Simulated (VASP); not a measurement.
# CaInH3 (P6_3/mmc) in VASP: further runs

Runs on CaInH3. Level: PBE. Tasks: single point.

Program: VASP 6.6.1. These are calculated values, not measurements. Logs are shortened: lines on timing, memory, paths and dates and some standing lists are left out, and cuts for length are marked.

### 1 The cell of the first run

It takes space group P6_3/mmc (No. 194, hexagonal). The conventional cell has a = 4.806 Å, b = 4.806 Å, c = 7.042 Å, α = 90.00°, β = 90.00°, γ = 120.00°. Within 3.3 Å of Ca (site symmetry -6m2) lie 6 H at 2.40 Å and 6 In at 3.29 Å. Within 2.9 Å of In (site symmetry -3m) lie 6 H at 2.21 Å. Within 2.9 Å of H (site symmetry mm2) lie 2 In at 2.21 Å and 4 H at 2.32 to 2.48 Å and 2 Ca at 2.40 Å.

### 2 Single point, PBE

Contents of INCAR:

```
PREC = Accurate ; ENCUT = 500
EDIFF = 1E-6 ; ISMEAR = 0
SIGMA = 0.1 ; LREAL = F
LASPH = T ; NELM = 120
ALGO = Normal ; ISIF = 2
LWAVE = F ; LCHARG = F
GGA = PE ; NBANDS = 37
GGA_COMPAT = F
```

Contents of KPOINTS:

```
regular mesh
0
Gamma
  6 6 8
```

Contents of POSCAR:

```
CaInH3
1.0
    4.8056272635      0.0000000000      0.0000000000
   -2.4028136318      4.1617952914      0.0000000000
    0.0000000000      0.0000000000      7.0419105795
Ca In H
2 2 6
Direct
    0.3333333333      0.6666666667      0.7500000000
    0.6666666667      0.3333333333      0.2500000000
    0.0000000000      0.0000000000      0.0000000000
    0.0000000000      0.0000000000      0.5000000000
    0.8389077970      0.6778155941      0.7500000000
    0.3221844059      0.1610922030      0.7500000000
    0.8389077970      0.1610922030      0.7500000000
    0.1610922030      0.3221844059      0.2500000000
    0.6778155941      0.8389077970      0.2500000000
    0.1610922030      0.8389077970      0.2500000000
```

Potentials or basis: VASP PAW PBE potentials, release 64 (Ca_sv, In_d, H).

On the command line:

```sh
$ cat potpaw_PBE.64/Ca_sv/POTCAR potpaw_PBE.64/In_d/POTCAR potpaw_PBE.64/H/POTCAR > POTCAR
$ mpirun -np 1 vasp_std > vasp.out
```

OUTCAR:

```text
PREC = Accurate
   ENCUT = 500
   EDIFF = 1E-6
   ISMEAR = 0
   LREAL = F
   LASPH = T
   NELM = 120
   ISIF = 2
   GGA = PE

 ion  position               nearest neighbor table
   1  0.333  0.667  0.750-   3 3.29   4 3.29   3 3.29   4 3.29   3 3.29   4 3.29
   2  0.667  0.333  0.250-   3 3.29   4 3.29   3 3.29   4 3.29   3 3.29   4 3.29
   3  0.000  0.000  0.000-   6 2.21   9 2.21   8 2.21   5 2.21   7 2.21  10 2.21   1 3.29   2 3.29
                             2 3.29   1 3.29   2 3.29   1 3.29   4 3.52   4 3.52
   4  0.000  0.000  0.500-   6 2.21   9 2.21   8 2.21   5 2.21   7 2.21  10 2.21   1 3.29   2 3.29
                             2 3.29   1 3.29   2 3.29   1 3.29   3 3.52   3 3.52
   5  0.839  0.678  0.750-   3 2.21   4 2.21
   6  0.322  0.161  0.750-   3 2.21   4 2.21
   7  0.839  0.161  0.750-   3 2.21   4 2.21
   8  0.161  0.322  0.250-   3 2.21   4 2.21
   9  0.678  0.839  0.250-   3 2.21   4 2.21
  10  0.161  0.839  0.250-   3 2.21   4 2.21

  LATTYP: Found a hexagonal cell.
 ALAT       =     4.8056272635
 C/A-ratio  =     1.4653468098

  Lattice vectors:

 A1 = (   4.8056272635,   0.0000000000,   0.0000000000)
 A2 = (  -2.4028136318,   4.1617952914,   0.0000000000)
 A3 = (   0.0000000000,   0.0000000000,   7.0419105795)

Analysis of symmetry for initial positions (statically):
=====================================================================
 Subroutine PRICEL returns:
 Original cell was already a primitive cell.

 Routine SETGRP: Setting up the symmetry group for a
 hexagonal supercell.

 Subroutine GETGRP returns: Found 24 space group operations
 (whereof 12 operations were pure point group operations)
 out of a pool of 24 trial point group operations.

The static configuration has the point symmetry D_3d.
 The point group associated with its full space group is D_6h.

Analysis of symmetry for dynamics (positions and initial velocities):
=====================================================================
 Subroutine PRICEL returns:
 Original cell was already a primitive cell.

 Routine SETGRP: Setting up the symmetry group for a
 hexagonal supercell.

 Subroutine GETGRP returns: Found 24 space group operations
 (whereof 12 operations were pure point group operations)
 out of a pool of 24 trial point group operations.

The dynamic configuration has the point symmetry D_3d.
 The point group associated with its full space group is D_6h.

 Subroutine INISYM returns: Found 24 space group operations
 (whereof 12 operations are pure point group operations),
 and found     1 'primitive' translations
[... 121 lines left out ...]
   PSTRESS=    0.0 pullay stress
   NELECT =      52.0000    total number of electrons
   NUPDOWN=      -1.0000    fix difference up-down
   EMIN   =  10.00;   EMAX   =-10.00  energy-range for DOS
   EFERMI =   0.00;   METHOD = LEGACY
   ISMEAR =     0;   SIGMA  =   0.10  broadening in eV -4-tet -1-fermi 0-gaus
   EFERMI_NEDOS =   21; number of points for ismear=-14 and -15
   IALGO  =     38    algorithm
   IMIX   =      4    mixing-type and parameters
     AMIX     =   0.40;   BMIX     =  1.00
     AMIX_MAG =   1.60;   BMIX_MAG =  1.00
  volume/ion in A,a.u.               =      14.08        95.04
  Fermi-wavevector in a.u.,A,eV,Ry     =   1.174453  2.219394 18.767047  1.379339
  Thomas-Fermi vector in A             =   2.310849
   LORBIT       =      0    0 simple, 1 ext, 2 COOP (PROOUT), +10 PAW based schemes
   GGA     = PE    functional components
   LHFCALC =     F    Hartree Fock is set to
   AEXX    =    0.0000 exact exchange contribution
   IVDW    =     0    specifies the selected vdW correction
   LEPSILON=     F    determine dielectric tensor
   LRPA    =     F    only Hartree local field effects (RPA)
 non-spin polarized calculation
 Gauss-broadening in eV      SIGMA  =   0.10
  energy-cutoff  :      500.00
  volume of cell :      140.84
 maximum number of plane-waves:      3612
 NGX is ok and might be reduce to    36

 number of electron      51.9999991 magnetization

 Free energy of the ion-electron system (eV)
  ---------------------------------------------------
  ext. energy  EPLUGINS =         0.00000000
  ---------------------------------------------------
  free energy    TOTEN  =       -28.64715528 eV

  energy without entropy =      -28.63588947  energy(sigma->0) =      -28.64152237

 E-fermi :   4.2664     XC(G=0):  -9.2203

 val. band max:        4.2658868861   @ k =   0.3333   0.1667   0.1250
 cond. band min:       4.2994490411   @ k =   0.1667   0.1667   0.2500
 fundamental gap:      0.0335621550
 Fermi energy:         4.2663841351

 k-point     1 :       0.0000    0.0000    0.0000
  band No.  band energies     occupation
      1     -37.1745      2.00000
      2     -37.1722      2.00000
      3     -18.2976      2.00000
      4     -18.2610      2.00000
      5     -18.1829      2.00000
      6     -18.1829      2.00000
[... 949 lines left out ...]
     36       8.2553      0.00000
     37       8.7616      0.00000

 [... further k-points ...]

------------------------ aborting loop because EDIFF is reached ----------------------------------------

  FORCE on cell =-STRESS in cart. coord.  units (eV):
  Direction    XX          YY          ZZ          XY          YZ          ZX
  --------------------------------------------------------------------------------------
  -------------------------------------------------------------------------------------
  Total       -0.0017260     -0.0017260     -0.0698076      0.0000000     -0.0000000      0.0000000
  in kB       -0.0196344     -0.0196344     -0.7941302      0.0000000     -0.0000000      0.0000000
  external PRESSURE =      -0.2777997 kB  Pullay stress =       0.0000000 kB

 VOLUME and BASIS-vectors are now :
 -----------------------------------------------------------------------------
  energy-cutoff  :      500.00
  volume of cell :      140.84
      direct lattice vectors                 reciprocal lattice vectors
     4.805627263  0.000000000  0.000000000     0.208089380  0.120140460  0.000000000
    -2.402813632  4.161795291  0.000000000     0.000000000  0.240280920  0.000000000
     0.000000000  0.000000000  7.041910579     0.000000000  0.000000000  0.142006915

 POSITION                                       TOTAL-FORCE (eV/Angst)
 -----------------------------------------------------------------------------------
     -0.00000      2.77453      5.28143        -0.000000      0.000000      0.000000
      2.40281      1.38727      1.76048        -0.000000      0.000000      0.000000
      0.00000      0.00000      0.00000        -0.000000      0.000000      0.000000
      0.00000      0.00000      3.52096        -0.000000      0.000000      0.000000
      2.40281      2.82093      5.28143        -0.000000      0.000436      0.000000
      1.16122      0.67043      5.28143        -0.000377     -0.000218      0.000000
      3.64440      0.67043      5.28143         0.000377     -0.000218      0.000000
      0.00000      1.34087      1.76048         0.000000     -0.000436     -0.000000
      1.24159      3.49136      1.76048         0.000377      0.000218      0.000000
     -1.24159      3.49136      1.76048        -0.000377      0.000218     -0.000000
 -----------------------------------------------------------------------------------
    total drift:                               -0.000000      0.000000      0.000000

  FREE ENERGIE OF THE ION-ELECTRON SYSTEM (eV)
  ---------------------------------------------------
  free  energy   TOTEN  =       -28.6471552795 eV

  energy  without entropy=      -28.6358894697  energy(sigma->0) =      -28.64152237
```

OSZICAR:

```text
N       E                     dE             d eps       ncg     rms          rms(c)
DAV:   1     0.523200198981E+03    0.52320E+03   -0.23541E+04  2590   0.150E+03
DAV:   2     0.196422968916E+02   -0.50356E+03   -0.48944E+03  2615   0.432E+02
DAV:   3    -0.268735801301E+02   -0.46516E+02   -0.45810E+02  3514   0.143E+02
DAV:   4    -0.303653925304E+02   -0.34918E+01   -0.34562E+01  4332   0.318E+01
DAV:   5    -0.305855787689E+02   -0.22019E+00   -0.21998E+00  4206   0.601E+00    0.969E+00
DAV:   6    -0.289514264497E+02    0.16342E+01   -0.17439E+00  3848   0.106E+01    0.508E+00
DAV:   7    -0.286423154296E+02    0.30911E+00   -0.16674E+00  3790   0.607E+00    0.112E+00
DAV:   8    -0.286453554170E+02   -0.30400E-02   -0.21680E-01  3543   0.296E+00    0.609E-01
DAV:   9    -0.286466363519E+02   -0.12809E-02   -0.17960E-02  3978   0.928E-01    0.496E-01
DAV:  10    -0.286470996421E+02   -0.46329E-03   -0.24100E-03  4236   0.246E-01    0.938E-02
DAV:  11    -0.286471600378E+02   -0.60396E-04   -0.52644E-04  3653   0.186E-01    0.794E-02
DAV:  12    -0.286471505376E+02    0.95002E-05   -0.29598E-05  3297   0.314E-02    0.433E-02
DAV:  13    -0.286471563710E+02   -0.58334E-05   -0.52742E-05  3623   0.382E-02    0.525E-02
DAV:  14    -0.286471553020E+02    0.10690E-05   -0.92529E-06  2880   0.168E-02    0.654E-03
DAV:  15    -0.286471552795E+02    0.22502E-07   -0.15164E-06  2602   0.546E-03
   1 F= -.28647155E+02 E0= -.28641522E+02  d E =-.112658E-01
```

stdout:

```text
POSCAR found type information on POSCAR CaInH
 POSCAR found :  3 types and      10 ions
 scaLAPACK will be used
 LDA part: xc-table for (Slater+PW92), standard interpolation
 POSCAR, INCAR and KPOINTS ok, starting setup
 FFT: planning ... GRIDC
 FFT: planning ... GRID_SOFT
 FFT: planning ... GRID
 WAVECAR not read
 entering main loop
```

It took 4.4 min on 1 thread of Intel Xeon 6975P-C (Granite Rapids), shared host; peak memory 0.33 GiB.

Results:

```yaml
Free_energy: -28.6472 eV
Pressure: 0.0 GPa
Band_gap_on_the_k_mesh: zero (bands 26 and 27 overlap by 1.60 eV)
```

Caveat: spin-orbit coupling is left out, which moves the levels of the heavy elements.

### 3 Single point, PBE

This run uses another cell than the first one, of 14.04 Å³/atom.

Contents of INCAR:

```
SYSTEM = CaInH3
ALGO = Normal ; EDIFF = 1E-6
ENCUT = 500 ; GGA = PE
GGA_COMPAT = .False. ; ISIF = 2
ISMEAR = 0 ; LASPH = .True.
LCHARG = .True. ; LELF = .True.
LREAL = .False. ; LVHAR = .True.
LWAVE = .False. ; NBANDS = 37
NELM = 120 ; PREC = Accurate
SIGMA = 0.1
```

Contents of KPOINTS:

```
k-points
0
Gamma
  12 12 6
  0 0 0
```

Contents of POSCAR:

```
CaInH3
1.0
    4.8093408089      0.0000000000      0.0000000000
   -2.4046704045      4.1650113160      0.0000000000
    0.0000000000      0.0000000000      7.0104520034
Ca In H
2 2 6
Direct
    0.3333333333      0.6666666667      0.7500000000
    0.6666666667      0.3333333333      0.2500000000
    0.0000000000      0.0000000000      0.0000000000
    0.0000000000      0.0000000000      0.5000000000
    0.8385730296      0.6771460593      0.7500000000
    0.3228539407      0.1614269704      0.7500000000
    0.8385730296      0.1614269704      0.7500000000
    0.1614269704      0.3228539407      0.2500000000
    0.6771460593      0.8385730296      0.2500000000
    0.1614269704      0.8385730296      0.2500000000
```

Potentials or basis: VASP PAW PBE potentials, release 64 (Ca_sv, In_d, H).

On the command line:

```sh
$ cat potpaw_PBE.64/Ca_sv/POTCAR potpaw_PBE.64/In_d/POTCAR potpaw_PBE.64/H/POTCAR > POTCAR
$ mpirun -np 1 vasp_std > vasp.out
```

It took 9.3 min on 1 thread of Intel Xeon 6975P-C (Granite Rapids), shared host; peak memory 0.46 GiB.

Results (log left out):

```yaml
Free_energy: -28.6543 eV
Pressure: 0.0 GPa
Band_gap_on_the_k_mesh: zero (bands 26 and 27 overlap by 1.69 eV)
```

Stress tensor (GPa, compression positive):
```
 0.00  0.00  0.00
 0.00  0.00  0.00
 0.00  0.00 -0.12
```

Levels at points of the mesh, in eV from the Fermi level:
| k point | band 22 | band 23 | band 24 | band 25 | band 26 | band 27 | band 28 | band 29 | band 30 | band 31 |
| --- | --- | --- | --- | --- | --- | --- | --- | --- | --- | --- |
| (0.00, 0.00, 0.00) | -3.68 | -3.68 | -2.21 | -2.21 | 0.90 | 1.45 | 1.45 | 1.84 | 2.35 | 2.35 |
| (0.50, 0.00, 0.00) | -4.47 | -3.83 | -3.46 | -1.51 | -1.04 | 0.07 | 1.43 | 1.61 | 2.58 | 2.79 |
| (0.00, 0.00, 0.50) | -3.07 | -3.07 | -3.07 | -2.21 | -2.21 | 2.60 | 2.60 | 2.60 | 2.60 | 2.63 |
| (0.50, 0.00, 0.50) | -4.87 | -2.77 | -2.77 | -1.48 | -1.48 | 0.13 | 0.13 | 1.92 | 1.92 | 2.56 |

Caveat: spin-orbit coupling is left out, which moves the levels of the heavy elements.

[end of part 1 of 2]

The gap in the log of VASP goes by the Fermi energy; the results here count the filled bands.